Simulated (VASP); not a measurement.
# GeS (Pnma) in VASP: single point with PBE

Aim: the single point of GeS with PBE.

Everything below comes from runs of VASP 6.6.1. Logs are shortened: lines on timing, memory, paths and dates and some standing lists are left out, and cuts for length are marked.

### Step 1. The cell of the first run

It takes space group Pnma (No. 62, orthorhombic). The conventional cell has a = 10.774 Å, b = 3.668 Å, c = 4.451 Å, α = 90.00°, β = 90.00°, γ = 90.00°. Within 3.2 Å of Ge (site symmetry m) lie 3 S at 2.46 Å. Within 3.2 Å of S (site symmetry m) lie 3 Ge at 2.46 Å.

### Step 2. Single point, PBE

File INCAR:

```
ALGO = Normal ; EDIFF = 1E-6
ENCUT = 500 ; GGA = PE
GGA_COMPAT = F ; ISIF = 2
ISMEAR = 0 ; LASPH = T
LCHARG = F ; LREAL = F
LWAVE = F ; NBANDS = 50
NELM = 120 ; PREC = Accurate
SIGMA = 0.02
```

File KPOINTS:

```
k-points
0
Gamma
  4 8 6
```

File POSCAR:

```
GeS
1.0
   10.7740377575      0.0000000000      0.0000000000
    0.0000000000      3.6678437896      0.0000000000
    0.0000000000      0.0000000000      4.4512819212
Ge S
4 4
Direct
    0.1257789549      0.2500000000      0.6348514102
    0.8742210451      0.7500000000      0.3651485898
    0.3742210451      0.7500000000      0.1348514102
    0.6257789549      0.2500000000      0.8651485898
    0.8471019381      0.2500000000      0.0028091568
    0.1528980619      0.7500000000      0.9971908432
    0.6528980619      0.7500000000      0.5028091568
    0.3471019381      0.2500000000      0.4971908432
```

Potentials or basis: VASP PAW PBE potentials, release 64 (Ge_d, S).

Command:

```console
cat potpaw_PBE.64/Ge_d/POTCAR potpaw_PBE.64/S/POTCAR > POTCAR
mpirun -np 1 vasp_std > vasp.out
```

OUTCAR:

```text
EDIFF = 1E-6
   ENCUT = 500
   GGA = PE
   ISIF = 2
   ISMEAR = 0
   LASPH = T
   LREAL = F
   NELM = 120
   PREC = Accurate

 ion  position               nearest neighbor table
   1  0.126  0.250  0.635-   6 2.46   6 2.46   8 2.46
   2  0.874  0.750  0.365-   5 2.46   5 2.46   7 2.46
   3  0.374  0.750  0.135-   8 2.46   8 2.46   6 2.46
   4  0.626  0.250  0.865-   7 2.46   7 2.46   5 2.46
   5  0.847  0.250  0.003-   2 2.46   2 2.46   4 2.46
   6  0.153  0.750  0.997-   1 2.46   1 2.46   3 2.46
   7  0.653  0.750  0.503-   4 2.46   4 2.46   2 2.46
   8  0.347  0.250  0.497-   3 2.46   3 2.46   1 2.46

  LATTYP: Found a simple orthorhombic cell.
 ALAT       =     3.6678437896
 B/A-ratio  =     1.2135963734
 C/A-ratio  =     2.9374309201

  Lattice vectors:

 A1 = (   0.0000000000,   3.6678437896,   0.0000000000)
 A2 = (   0.0000000000,   0.0000000000,   4.4512819212)
 A3 = (  10.7740377575,   0.0000000000,   0.0000000000)

Analysis of symmetry for initial positions (statically):
=====================================================================
 Subroutine PRICEL returns:
 Original cell was already a primitive cell.

 Routine SETGRP: Setting up the symmetry group for a
 simple orthorhombic supercell.

 Subroutine GETGRP returns: Found  8 space group operations
 (whereof  2 operations were pure point group operations)
 out of a pool of  8 trial point group operations.

The static configuration has the point symmetry S_2 .
 The point group associated with its full space group is D_2h.

Analysis of symmetry for dynamics (positions and initial velocities):
=====================================================================
 Subroutine PRICEL returns:
 Original cell was already a primitive cell.

 Routine SETGRP: Setting up the symmetry group for a
 simple orthorhombic supercell.

 Subroutine GETGRP returns: Found  8 space group operations
 (whereof  2 operations were pure point group operations)
 out of a pool of  8 trial point group operations.

The dynamic configuration has the point symmetry S_2 .
 The point group associated with its full space group is D_2h.

 Subroutine INISYM returns: Found  8 space group operations
 (whereof  2 operations are pure point group operations),
 and found     1 'primitive' translations

----------------------------------------------------------------------------------------

                                     Primitive cell

  volume of cell :     175.9035

  direct lattice vectors                    reciprocal lattice vectors
    10.774037758  0.000000000  0.000000000     0.092815713  0.000000000  0.000000000
     0.000000000  3.667843790  0.000000000     0.000000000  0.272639746  0.000000000
     0.000000000  0.000000000  4.451281921     0.000000000  0.000000000  0.224654384

  length of vectors
    10.774037758  3.667843790  4.451281921     0.092815713  0.272639746  0.224654384

  position of ions in fractional coordinates (direct lattice)
     0.125778955  0.250000000  0.634851410
     0.874221045  0.750000000  0.365148590
     0.374221045  0.750000000  0.134851410
     0.625778955  0.250000000  0.865148590
     0.847101938  0.250000000  0.002809157
     0.152898062  0.750000000  0.997190843
     0.652898062  0.750000000  0.502809157
     0.347101938  0.250000000  0.497190843

  ion indices of the primitive-cell ions
   primitive index   ion index
                 1           1
                 2           2
                 3           3
                 4           4
                 5           5
                 6           6
                 7           7
                 8           8

----------------------------------------------------------------------------------------

 KPOINTS: k-points

Automatic generation of k-mesh.
 Grid dimensions read from file:
 generate k-points for:    4    8    6

 Generating k-lattice:

  Cartesian coordinates                     Fractional coordinates (reciprocal lattice)
     0.023203928  0.000000000  0.000000000     0.250000000  0.000000000  0.000000000
     0.000000000  0.034079968  0.000000000     0.000000000  0.125000000  0.000000000
     0.000000000  0.000000000  0.037442397     0.000000000  0.000000000  0.166666667

  Length of vectors
     0.023203928  0.034079968  0.037442397

  Shift w.r.t. Gamma in fractional coordinates (k-lattice)
     0.000000000  0.000000000  0.000000000

 Subroutine IBZKPT returns following result:
 ===========================================

 Found     60 irreducible k-points:

 Following reciprocal coordinates:
            Coordinates               Weight
  0.000000  0.000000  0.000000      1.000000
  0.250000  0.000000  0.000000      2.000000
  0.500000  0.000000  0.000000      1.000000
  0.000000  0.125000  0.000000      2.000000
  0.250000  0.125000  0.000000      4.000000
  0.500000  0.125000  0.000000      2.000000
[... 16 lines left out ...]
  0.250000  0.250000  0.166667      8.000000
  0.500000  0.250000  0.166667      4.000000
 [... further k-points ...]
   k-points           NKPTS =     60   k-points in BZ     NKDIM =     60   number of bands    NBANDS=     50
   number of dos      NEDOS =    301   number of ions     NIONS =      8
   total plane-waves  NPLWV =  71680
   dimension x,y,z NGX =    80 NGY =   28 NGZ =   32
   dimension x,y,z NGXF=   160 NGYF=   56 NGZF=   64
   ions per type =               4   4
   NGX,Y,Z   is equivalent  to a cutoff of  12.34, 12.69, 11.95 a.u.
   NGXF,Y,Z  is equivalent  to a cutoff of  24.69, 25.38, 23.90 a.u.
 SYSTEM =  unknown system
   PREC   = accura    normal or accurate (medium, high low for compatibility)
   ISTART =      0    job   : 0-new  1-cont  2-samecut
   ICHARG =      2    charge: 1-file 2-atom 10-const
   ISPIN  =      1    spin polarized calculation?
   LNONCOLLINEAR =      F non collinear calculations
   LSORBIT =      F    spin-orbit coupling
   LASPH  =      T    aspherical Exc in radial PAW
   ENCUT  =  500.0 eV  36.75 Ry    6.06 a.u.  19.64  6.69  8.12*2*pi/ulx,y,z
   NELM   =    120;   NELMIN=  2; NELMDL= -5     # of ELM steps
   EDIFF  = 0.1E-05   stopping-criterion for ELM
   LREAL  =      F    real-space projection
[... 7 lines left out ...]
   TEBEG  =    0.0;   TEEND  =   0.0 temperature during run
   PSTRESS=    0.0 pullay stress
   NELECT =      80.0000    total number of electrons
   NUPDOWN=      -1.0000    fix difference up-down
   EMIN   =  10.00;   EMAX   =-10.00  energy-range for DOS
   EFERMI =   0.00;   METHOD = LEGACY
   ISMEAR =     0;   SIGMA  =   0.02  broadening in eV -4-tet -1-fermi 0-gaus
   EFERMI_NEDOS =   21; number of points for ismear=-14 and -15
   IALGO  =     38    algorithm
   IMIX   =      4    mixing-type and parameters
     AMIX     =   0.40;   BMIX     =  1.00
     AMIX_MAG =   1.60;   BMIX_MAG =  1.00
  volume/ion in A,a.u.               =      21.99       148.38
  Fermi-wavevector in a.u.,A,eV,Ry     =   1.258964  2.379097 21.565107  1.584991
  Thomas-Fermi vector in A             =   2.392548
   LORBIT       =      0    0 simple, 1 ext, 2 COOP (PROOUT), +10 PAW based schemes
   GGA     = PE    functional components
   LHFCALC =     F    Hartree Fock is set to
   AEXX    =    0.0000 exact exchange contribution
   IVDW    =     0    specifies the selected vdW correction
   LEPSILON=     F    determine dielectric tensor
   LRPA    =     F    only Hartree local field effects (RPA)
 non-spin polarized calculation
 Gauss-broadening in eV      SIGMA  =   0.02
  energy-cutoff  :      500.00
  volume of cell :      175.90
 maximum number of plane-waves:      4502
 NGX is ok and might be reduce to    80
   NGX = 39   NGY = 13   NGZ = 17

 number of electron      79.9999988 magnetization

 Free energy of the ion-electron system (eV)
  ---------------------------------------------------
  ext. energy  EPLUGINS =         0.00000000
  ---------------------------------------------------
  free energy    TOTEN  =       -36.64952336 eV

  energy without entropy =      -36.64952336  energy(sigma->0) =      -36.64952336

 E-fermi :   4.4298     XC(G=0):  -9.7579

 val. band max:        4.2926730514   @ k =   0.0000   0.0000   0.0000
 cond. band min:       5.5300585814   @ k =   0.0000   0.0000   0.0000
 fundamental gap:      1.2373855300
 Fermi energy:         4.4298486465

 k-point     1 :       0.0000    0.0000    0.0000
  band No.  band energies     occupation
      1     -20.0945      2.00000
      2     -20.0926      2.00000
      3     -20.0880      2.00000
      4     -20.0868      2.00000
      5     -20.0856      2.00000
      6     -20.0848      2.00000
[... 42 lines left out ...]
     49       9.7725      0.00000
     50      10.2251      0.00000

 k-point     2 :       0.2500    0.0000    0.0000
  band No.  band energies     occupation
      1     -20.0943      2.00000
      2     -20.0930      2.00000
      3     -20.0878      2.00000
      4     -20.0869      2.00000
      5     -20.0855      2.00000
      6     -20.0850      2.00000
[... 42 lines left out ...]
     49       9.9195      0.00000
     50       9.9376      0.00000

 k-point     3 :       0.5000    0.0000    0.0000
  band No.  band energies     occupation
      1     -20.0937      2.00000
      2     -20.0937      2.00000
      3     -20.0873      2.00000
      4     -20.0873      2.00000
      5     -20.0853      2.00000
      6     -20.0853      2.00000
[... 42 lines left out ...]
     49       9.5693      0.00000
     50       9.5693      0.00000

 k-point     4 :       0.0000    0.1250    0.0000
  band No.  band energies     occupation
      1     -20.0929      2.00000
      2     -20.0914      2.00000
      3     -20.0868      2.00000
      4     -20.0866      2.00000
      5     -20.0855      2.00000
      6     -20.0851      2.00000
[... 999 lines left out ...]
 k-point    23 :       0.2500    0.2500    0.1667
  band No.  band energies     occupation
      1     -20.0906      2.00000
      2     -20.0900      2.00000
      3     -20.0890      2.00000
      4     -20.0886      2.00000
      5     -20.0841      2.00000
      6     -20.0835      2.00000
[... 42 lines left out ...]
     49       8.7654      0.00000
     50       9.3996      0.00000

 k-point    24 :       0.5000    0.2500    0.1667
  band No.  band energies     occupation
      1     -20.0904      2.00000
      2     -20.0904      2.00000
      3     -20.0887      2.00000
      4     -20.0887      2.00000
      5     -20.0839      2.00000
      6     -20.0839      2.00000
[... 42 lines left out ...]
     49       9.0584      0.00000
     50       9.0584      0.00000

 [... further k-points ...]
[... 5 lines left out ...]
  --------------------------------------------------------------------------------------
  -------------------------------------------------------------------------------------
  Total       -0.0752020     -0.1236716     -0.0361657      0.0000000      0.0000000      0.0000000
  in kB       -0.6849607     -1.1264345     -0.3294073      0.0000000      0.0000000      0.0000000
  external PRESSURE =      -0.7136008 kB  Pullay stress =       0.0000000 kB

 VOLUME and BASIS-vectors are now :
 -----------------------------------------------------------------------------
  energy-cutoff  :      500.00
  volume of cell :      175.90
      direct lattice vectors                 reciprocal lattice vectors
    10.774037758  0.000000000  0.000000000     0.092815713  0.000000000  0.000000000
     0.000000000  3.667843790  0.000000000     0.000000000  0.272639746  0.000000000
     0.000000000  0.000000000  4.451281921     0.000000000  0.000000000  0.224654384

 POSITION                                       TOTAL-FORCE (eV/Angst)
 -----------------------------------------------------------------------------------
      1.35515      0.91696      2.82590         0.002529     -0.000000     -0.004890
      9.41889      2.75088      1.62538        -0.002529      0.000000      0.004890
      4.03187      2.75088      0.60026        -0.002529      0.000000     -0.004890
      6.74217      0.91696      3.85102         0.002529     -0.000000      0.004890
      9.12671      0.91696      0.01250         0.001855      0.000000     -0.004188
      1.64733      2.75088      4.43878        -0.001855      0.000000      0.004188
      7.03435      2.75088      2.23815        -0.001855      0.000000     -0.004188
      3.73969      0.91696      2.21314         0.001855      0.000000      0.004188
 -----------------------------------------------------------------------------------
    total drift:                               -0.000000     -0.000000      0.000000

  FREE ENERGIE OF THE ION-ELECTRON SYSTEM (eV)
  ---------------------------------------------------
  free  energy   TOTEN  =       -36.6495233578 eV

  energy  without entropy=      -36.6495233578  energy(sigma->0) =      -36.64952336
```

It took 7.7 min on 1 thread of Intel Xeon 8259CL, shared host; peak memory 0.5 GiB.

Results:

| Quantity | Value |
| --- | --- |
| Free energy | -36.6495 eV |
| Pressure | -0.1 GPa |
| Largest force | 0.006 eV/Å |
| Band gap on the k mesh | 1.24 eV |

Forces in eV/Å, atoms in the order of the input:
```
Ge   0.003  0.000 -0.005
Ge  -0.003  0.000  0.005
Ge  -0.003  0.000 -0.005
Ge   0.003  0.000  0.005
S    0.002  0.000 -0.004
S   -0.002  0.000  0.004
S   -0.002  0.000 -0.004
S    0.002  0.000  0.004
```

Levels at points of the mesh, in eV from the valence-band top:
| k point | band 38 | band 39 | band 40 | band 41 | band 42 | band 43 |
| --- | --- | --- | --- | --- | --- | --- |
| (0.00, 0.00, 0.00) | -0.84 | -0.78 | 0.00 | 1.24 | 2.55 | 2.73 |
| (0.50, 0.00, 0.00) | -1.77 | -0.34 | -0.34 | 2.37 | 2.37 | 2.59 |
| (0.00, 0.50, 0.00) | -1.50 | -1.12 | -1.12 | 1.46 | 1.46 | 1.64 |
| (0.50, 0.50, 0.00) | -1.47 | -1.47 | -1.47 | 1.76 | 1.76 | 1.76 |
| (0.00, 0.00, 0.50) | -0.99 | -0.31 | -0.31 | 1.75 | 1.75 | 2.48 |
| (0.50, 0.00, 0.50) | -0.81 | -0.34 | -0.34 | 1.76 | 1.76 | 2.36 |
| (0.00, 0.50, 0.50) | -1.94 | -1.23 | -1.23 | 3.10 | 3.10 | 3.20 |
| (0.50, 0.50, 0.50) | -1.35 | -1.35 | -1.35 | 2.90 | 2.90 | 2.90 |
